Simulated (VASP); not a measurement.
**Ni: single point with LDA**

Crystal: Ni.

```
CELL_PARAMETERS angstrom
0.00000 2.76743 0.00000
0.00000 0.00000 2.76743
2.76743 0.00000 0.00000
ATOMIC_POSITIONS crystal
Ni 0.00000 0.00000 0.00000
Ni 0.50000 0.50000 0.50000
```

| Property | Result |
| --- | --- |
| Program | VASP 6.6.1 |
| Task | single point |
| Functional | LDA |
| Potentials or basis | VASP PAW LDA potentials, release 64 (Ni) |
| Cutoff | 520 eV |
| k mesh | 11 × 11 × 11 |
| Occupations | fermi-dirac, width 0.01 eV |
| Spin | no spin polarisation |

```
Pressure               : -12.1 GPa
Band gap on the k mesh : zero (band 10 reaches 9.60 eV, above the bottom of band 11 at 9.04 eV)
```

Levels at points of the mesh, in eV from the Fermi level:
```tsv
k point	band 6	band 7	band 8	band 9	band 10	band 11	band 12	band 13	band 14	band 15
(0.00, 0.00, 0.00)	-1.98	-0.55	-0.55	0.18	0.18	0.18	9.99	9.99	9.99	16.19
```

It took 9.1 s on 1 thread of Intel(R) Xeon(R) Platinum 8488C (Sapphire Rapids) (shared host), peak memory 0.13 GiB.

Caveat: the run has no spin polarisation. Spin polarisation is off, so any magnetic state and its effect on volume and gap are missing.
